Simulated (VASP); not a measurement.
# Ti2C (Fd-3m) in VASP: electric field gradients with LDA

Aim: the electric field gradients of Ti2C with LDA.

Program: VASP 6.6.1. These are calculated values, not measurements. Logs are shortened: lines on timing, memory, paths and dates and some standing lists are left out, and cuts for length are marked.

### Step 1. The cell of the first run

Symmetry: Fd-3m, No. 227, cubic system. Conventional cell: a = 8.471 Å, b = 8.471 Å, c = 8.471 Å, α = 90.00°, β = 90.00°, γ = 90.00°. Within 2.7 Å of Ti (site symmetry 3m) lie 3 C at 2.07 Å. Within 2.7 Å of C (site symmetry -3m) lie 6 Ti at 2.07 Å.

### Step 2. Electric field gradients, LDA

Input file INCAR:

```
ALGO = Normal
EDIFF = 1E-8
ENCUT = 520
GGA = CA
GGA_COMPAT = F
ISIF = 2
ISMEAR = -1
LASPH = T
LCHARG = F
LEFG = T
LREAL = F
LWAVE = F
NBANDS = 68
NELM = 120
PREC = Accurate
SIGMA = 0.15
```

Input file KPOINTS:

```
k-points
0
Gamma
  8 8 8
```

Input file POSCAR:

```
Ti2C
1.0
    0.0000000000      4.2356758323      4.2356758323
    4.2356758323      0.0000000000      4.2356758323
    4.2356758323      4.2356758323      0.0000000000
Ti C
8 4
Direct
    0.8593181863      0.3802272712      0.3802272712
    0.3802272712      0.3802272712      0.3802272712
    0.3802272712      0.3802272712      0.8593181863
    0.8697727288      0.3906818137      0.8697727288
    0.8697727288      0.8697727288      0.8697727288
    0.3906818137      0.8697727288      0.8697727288
    0.8697727288      0.8697727288      0.3906818137
    0.3802272712      0.8593181863      0.3802272712
    0.6250000000      0.6250000000      0.6250000000
    0.1250000000      0.6250000000      0.6250000000
    0.6250000000      0.6250000000      0.1250000000
    0.6250000000      0.1250000000      0.6250000000
```

Potentials or basis: VASP PAW LDA potentials, release 64 (Ti_sv, C).

The run is started by

```console
$ cat potpaw_LDA.64/Ti_sv/POTCAR potpaw_LDA.64/C/POTCAR > POTCAR
$ mpirun -np 1 vasp_std > vasp.out
```

OUTCAR:

```text
EDIFF = 1E-8
   ENCUT = 520
   GGA = CA
   ISIF = 2
   ISMEAR = -1
   LASPH = T
   LREAL = F
   NELM = 120
   PREC = Accurate

 ion  position               nearest neighbor table
   1  0.859  0.380  0.380-  11 2.07  12 2.07   9 2.07   2 2.87   3 2.87   8 2.87
   2  0.380  0.380  0.380-  11 2.07  10 2.07  12 2.07   1 2.87   3 2.87   8 2.87
   3  0.380  0.380  0.859-  10 2.07  12 2.07   9 2.07   1 2.87   2 2.87   8 2.87
   4  0.870  0.391  0.870-  10 2.07  11 2.07   9 2.07   5 2.87   6 2.87   7 2.87
   5  0.870  0.870  0.870-  11 2.07  10 2.07  12 2.07   4 2.87   6 2.87   7 2.87
   6  0.391  0.870  0.870-  11 2.07  12 2.07   9 2.07   4 2.87   5 2.87   7 2.87
   7  0.870  0.870  0.391-  10 2.07  12 2.07   9 2.07   4 2.87   5 2.87   6 2.87
   8  0.380  0.859  0.380-  10 2.07  11 2.07   9 2.07   1 2.87   2 2.87   3 2.87
   9  0.625  0.625  0.625-   1 2.07   3 2.07   4 2.07   6 2.07   7 2.07   8 2.07
  10  0.125  0.625  0.625-   3 2.07   4 2.07   7 2.07   8 2.07   2 2.07   5 2.07
  11  0.625  0.625  0.125-   1 2.07   4 2.07   6 2.07   8 2.07   2 2.07   5 2.07
  12  0.625  0.125  0.625-   1 2.07   3 2.07   6 2.07   7 2.07   2 2.07   5 2.07

  LATTYP: Found a face centered cubic cell.
 ALAT       =     8.4713516646

  Lattice vectors:

 A1 = (   0.0000000000,   4.2356758323,   4.2356758323)
 A2 = (   4.2356758323,   0.0000000000,   4.2356758323)
 A3 = (   4.2356758323,   4.2356758323,   0.0000000000)

Analysis of symmetry for initial positions (statically):
=====================================================================
 Subroutine PRICEL returns:
 Original cell was already a primitive cell.

 Routine SETGRP: Setting up the symmetry group for a
 face centered cubic supercell.

 Subroutine GETGRP returns: Found 48 space group operations
 (whereof 24 operations were pure point group operations)
 out of a pool of 48 trial point group operations.

The static configuration has the point symmetry T_d .
 The point group associated with its full space group is O_h .

Analysis of symmetry for dynamics (positions and initial velocities):
=====================================================================
 Subroutine PRICEL returns:
 Original cell was already a primitive cell.

 Routine SETGRP: Setting up the symmetry group for a
 face centered cubic supercell.

 Subroutine GETGRP returns: Found 48 space group operations
 (whereof 24 operations were pure point group operations)
 out of a pool of 48 trial point group operations.

The dynamic configuration has the point symmetry T_d .
 The point group associated with its full space group is O_h .

[... 1896 lines left out ...]
     4.235675832  4.235675832  0.000000000     0.118044917  0.118044917 -0.118044917

 POSITION                                       TOTAL-FORCE (eV/Angst)
 -----------------------------------------------------------------------------------
      3.22104      5.25031      5.25031        -0.031189      0.031189      0.031189
      3.22104      3.22104      3.22104        -0.031189     -0.031189     -0.031189
      5.25031      5.25031      3.22104         0.031189      0.031189     -0.031189
      5.33888      7.36815      5.33888        -0.031189      0.031189     -0.031189
      7.36815      7.36815      7.36815         0.031189      0.031189      0.031189
      7.36815      5.33888      5.33888         0.031189     -0.031189     -0.031189
      5.33888      5.33888      7.36815        -0.031189     -0.031189      0.031189
      5.25031      3.22104      5.25031         0.031189     -0.031189      0.031189
      5.29459      5.29459      5.29459         0.000000      0.000000      0.000000
      5.29459      3.17676      3.17676         0.000000      0.000000      0.000000
      3.17676      3.17676      5.29459         0.000000      0.000000      0.000000
      3.17676      5.29459      3.17676         0.000000      0.000000      0.000000
 -----------------------------------------------------------------------------------
    total drift:                                0.000000     -0.000000      0.000000

  FREE ENERGIE OF THE ION-ELECTRON SYSTEM (eV)
  ---------------------------------------------------
  free  energy   TOTEN  =      -117.6529746226 eV

  energy  without entropy=     -117.1691315121  energy(sigma->0) =     -117.41105307

 Electric field gradients (V/A^2)
---------------------------------------------------------------------
 ion       V_xx      V_yy      V_zz      V_xy      V_xz      V_yz
---------------------------------------------------------------------
   1       0.000    -0.000    -0.000    -0.579    -0.579     0.580
   2      -0.000    -0.000     0.000     0.580     0.580     0.580
   3      -0.000    -0.000     0.000     0.580    -0.579    -0.579
   4      -0.000     0.000    -0.000    -0.579     0.580    -0.579
   5      -0.000    -0.000     0.000     0.580     0.580     0.580
   6       0.000    -0.000    -0.000    -0.579    -0.579     0.580
   7      -0.000    -0.000     0.000     0.580    -0.579    -0.579
   8      -0.000     0.000    -0.000    -0.579     0.580    -0.579
   9      -0.000    -0.000    -0.000    -2.291    -2.291    -2.291
  10      -0.000     0.000     0.000     2.290     2.290    -2.290
  11       0.000     0.000    -0.000    -2.290     2.290     2.290
  12       0.000    -0.000     0.000     2.290    -2.290     2.290
---------------------------------------------------------------------

 Electric field gradients after diagonalization (V/A^2)
 (convention: |V_zz| > |V_xx| > |V_yy|)
----------------------------------------------------------------------
 ion       V_xx      V_yy      V_zz     asymmetry (V_yy - V_xx)/ V_zz
----------------------------------------------------------------------
   1      -0.580    -0.579     1.159       0.001
   2      -0.580    -0.580     1.160       0.000
   3      -0.580    -0.579     1.159       0.001
   4      -0.580    -0.579     1.159       0.001
   5      -0.580    -0.580     1.160       0.000
   6      -0.580    -0.579     1.159       0.001
   7      -0.580    -0.579     1.159       0.001
   8      -0.580    -0.579     1.159       0.001
   9       2.291     2.291    -4.581       0.000
  10       2.290     2.290    -4.580       0.000
  11       2.290     2.290    -4.580       0.000
  12       2.290     2.290    -4.580       0.000
----------------------------------------------------------------------

           NMR quadrupolar parameters

 Cq : quadrupolar parameter    Cq=e*Q*V_zz/h
 eta: asymmetry parameters     (V_yy - V_xx)/ V_zz
 Q  : nuclear electric quadrupole moment in mb (millibarn)
----------------------------------------------------------------------
 ion       Cq(MHz)       eta       Q (mb)
----------------------------------------------------------------------
   1       0.003       0.001       1.000
   2       0.003       0.000       1.000
   3       0.003       0.001       1.000
   4       0.003       0.001       1.000
   5       0.003       0.000       1.000
   6       0.003       0.001       1.000
   7       0.003       0.001       1.000
   8       0.003       0.001       1.000
   9      -0.011       0.000       1.000
  10      -0.011       0.000       1.000
  11      -0.011       0.000       1.000
  12      -0.011       0.000       1.000
----------------------------------------------------------------------
```

OSZICAR:

```text
N       E                     dE             d eps       ncg     rms          rms(c)
DAV:   1     0.167086723728E+04    0.16709E+04   -0.54358E+04  3992   0.205E+03
DAV:   2     0.136594775456E+03   -0.15343E+04   -0.14955E+04  3944   0.648E+02
DAV:   3    -0.115654282646E+03   -0.25225E+03   -0.24400E+03  5940   0.221E+02
DAV:   4    -0.147357163299E+03   -0.31703E+02   -0.31324E+02  5712   0.725E+01
DAV:   5    -0.149726433670E+03   -0.23693E+01   -0.23659E+01  6232   0.171E+01    0.430E+01
DAV:   6    -0.117184693828E+03    0.32542E+02   -0.25818E+02  5316   0.761E+01    0.116E+01
DAV:   7    -0.117590859272E+03   -0.40617E+00   -0.26770E+01  5392   0.219E+01    0.797E+00
DAV:   8    -0.117625878767E+03   -0.35019E-01   -0.19383E+00  5472   0.527E+00    0.407E+00
DAV:   9    -0.117673999374E+03   -0.48121E-01   -0.87734E-01  5312   0.413E+00    0.141E+00
DAV:  10    -0.117650393213E+03    0.23606E-01   -0.22789E-01  5176   0.227E+00    0.574E-01
DAV:  11    -0.117652906459E+03   -0.25132E-02   -0.23193E-02  6168   0.834E-01    0.730E-02
DAV:  12    -0.117652995328E+03   -0.88868E-04   -0.13402E-03  5796   0.191E-01    0.433E-02
DAV:  13    -0.117652986793E+03    0.85348E-05   -0.21789E-04  5664   0.595E-02    0.349E-02
DAV:  14    -0.117652974236E+03    0.12557E-04   -0.79987E-05  5232   0.537E-02    0.372E-03
DAV:  15    -0.117652974729E+03   -0.49320E-06   -0.66608E-06  5512   0.107E-02    0.312E-03
DAV:  16    -0.117652974631E+03    0.98251E-07   -0.37421E-07  5044   0.307E-03    0.147E-03
DAV:  17    -0.117652974623E+03    0.78817E-08   -0.10013E-07  4608   0.132E-03    0.321E-04
DAV:  18    -0.117652974623E+03    0.51114E-09   -0.14422E-08  2784   0.542E-04
   1 F= -.11765297E+03 E0= -.11741105E+03  d E =-.483843E+00
```

Run time: 12 min. Hardware: 1 thread of Oxide Virtual Turin-like, shared host; peak memory 0.34 GiB.

Results:

```
Free energy                             : -117.6530 eV
Pressure                                : 0.5 GPa
Largest force                           : 0.054 eV/Å
Band gap on the k mesh                  : zero (bands 56 and 57 overlap by 0.51 eV)
Largest electric field gradient by atom : Ti +1.2; C -4.6 V/Å²
```

Forces in eV/Å, atoms in the order of the input:
```
Ti  -0.031  0.031  0.031
Ti  -0.031 -0.031 -0.031
Ti   0.031  0.031 -0.031
Ti  -0.031  0.031 -0.031
Ti   0.031  0.031  0.031
Ti   0.031 -0.031 -0.031
Ti  -0.031 -0.031  0.031
Ti   0.031 -0.031  0.031
C    0.000  0.000  0.000
C    0.000  0.000  0.000
C    0.000  0.000  0.000
C    0.000  0.000  0.000
```

Electric field gradients, principal values (V/Å²):
| atom | least | middle | greatest (by size) |
| --- | --- | --- | --- |
| 1 Ti | -0.579 | -0.580 | 1.159 |
| 2 Ti | -0.580 | -0.580 | 1.160 |
| 3 Ti | -0.579 | -0.580 | 1.159 |
| 4 Ti | -0.579 | -0.580 | 1.159 |
| 5 Ti | -0.580 | -0.580 | 1.160 |
| 6 Ti | -0.579 | -0.580 | 1.159 |
| 7 Ti | -0.579 | -0.580 | 1.159 |
| 8 Ti | -0.579 | -0.580 | 1.159 |
| 9 C | 2.291 | 2.291 | -4.581 |
| 10 C | 2.290 | 2.290 | -4.580 |
| 11 C | 2.290 | 2.290 | -4.580 |
| 12 C | 2.290 | 2.290 | -4.580 |

Caveat: without QUAD_EFG the Cq values of the log hold for a quadrupole moment of 1 mb, not for the nuclei.
